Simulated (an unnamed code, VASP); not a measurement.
# One calculation of Tl, two programs

File INCAR:

```
SYSTEM = Tl
  PREC = Accurate
  ENCUT = 520
  EDIFF = 1E-7
  ISMEAR = -1
  SIGMA = 0.1
  LREAL = .FALSE.
  LASPH = .TRUE.
  NELM = 80
  ALGO = Normal
  ISIF = 2
  LWAVE = .FALSE.
  LCHARG = .FALSE.
  NBANDS = 12
```

Contents of KPOINTS:

```
Automatic mesh
0
G
  13 13 13
  0 0 0
```

Contents of POSCAR:

```
Tl
1.0
   -1.9211838565      1.9211838565      1.9211838565
    1.9211838565     -1.9211838565      1.9211838565
    1.9211838565      1.9211838565     -1.9211838565
Tl
1
Direct
    0.0000000000      0.0000000000      0.0000000000
```

Input for the unnamed code:

```yaml
crystal:
  lattice:
    - [-1.9211838565, 1.9211838565, 1.9211838565]
    - [1.9211838565, -1.9211838565, 1.9211838565]
    - [1.9211838565, 1.9211838565, -1.9211838565]
  atoms:
    - { symbol: Tl, position: [0.0, 0.0, 0.0] }
hamiltonian:
  xc: lda
  pseudopotentials:
    kind: paw
    paw:
      Tl: "pseudopotentials/Tl.paw"
basis:
  ecutwfc: 420
  fft_grid_basis: typed
kpoints:
  mp_grid: { grid: [13, 13, 13], shift: [0, 0, 0] }
magnetization:
  spin_polarized: false
scf:
  occupations: { method: fermi_dirac, width: 0.1 }
  lower_state_search: "off"
output:
  stress: true
  write_density: true
  write_potential: true
  elf: true
  volumetric_format: npy
```

Alike in both runs: task single point; functional LDA; k mesh 13 × 13 × 13; occupations fermi-dirac, width 0.1 eV; no spin polarisation.

|  | VASP | unnamed code |
| --- | --- | --- |
| version | VASP 6.6.1 | unnamed code |
| potentials or method | VASP PAW LDA potentials, release 64 (Tl_d), cutoff 520 eV | plane waves (420 eV) with PAW, scalar-relativistic |
| valence electrons in the cell | 13 | 13 |

VASP gave:

```
pressure (GPa) : -1.4
```

Task: Estimate the unnamed code's values.

Result: Pressure (GPa): -1.5.

LDA's correlation is that of Perdew and Zunger in VASP and of Perdew and Wang (1992) in the unnamed code.

Neither program's run includes spin-orbit coupling.

Run times:

|  | unnamed code | VASP |
| --- | --- | --- |
| wall time | 0.65 s | not given |
| run on | 2 threads | 1 core |
| processor | Intel Xeon 6975P-C (Granite Rapids) | Intel Xeon 6975P-C (Granite Rapids) |
| launch command | not recorded | `mpirun -np 1 vasp_std > vasp.out` |

Each time is that of a single run on a shared host, so it is rough. A time includes anything else that the run computed. The unnamed code was a development build. These times show the scale of the cost.
